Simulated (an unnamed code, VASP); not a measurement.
## Two plane-wave programs on La3BN4

```xyz
8
Lattice="3.9375 0.0000 0.0000 -1.9687 3.4100 0.0000 0.0000 0.0000 11.4257" Properties=species:S:1:pos:R:3 pbc="T T T"
B     0.0000    2.2733    0.3212
La    0.0000    2.2733    5.6109
La    1.9687    1.1367    2.3199
La    1.9687    1.1367    8.8806
N     0.0000    2.2733    1.6819
N     0.0000    2.2733    7.9999
N     1.9687    1.1367    4.7835
N     1.9687    1.1367   11.2484
```

Alike in both runs: task single point; functional PBE; k mesh 12 × 12 × 2; occupations fermi-dirac, width 0.02 eV; non-collinear spin, spin-orbit coupling.

```csv
,VASP,unnamed code
version,VASP 6.6.1,unnamed code
potentials or method,"VASP PAW PBE potentials, release 64 (B, La, N)","plane waves, PAW"
plane-wave cutoff (eV),600,420
valence electrons in the cell,56,56
```

```csv
,VASP,unnamed code,unnamed code less VASP
pressure (GPa),0.3,0.5,+0.24
rms of the force components (eV/Å),0.122,0.112,-0.0105
```

Atom by atom the forces differ by 0.011 eV/Å (rms over components).

Cost of the runs:

- unnamed code: 70 s of wall time on 4 threads of an Arm Neoverse V2, started by `dft run input.yaml --threads 4 --pin off --max-ram 6451MiB --backend cpu --events-out ev --progress --plain --runs-dir out`.

Each run was timed once on a shared host, so it is rough. A time includes anything else that the run computed. The unnamed code was a development build. These times show the scale of the cost.
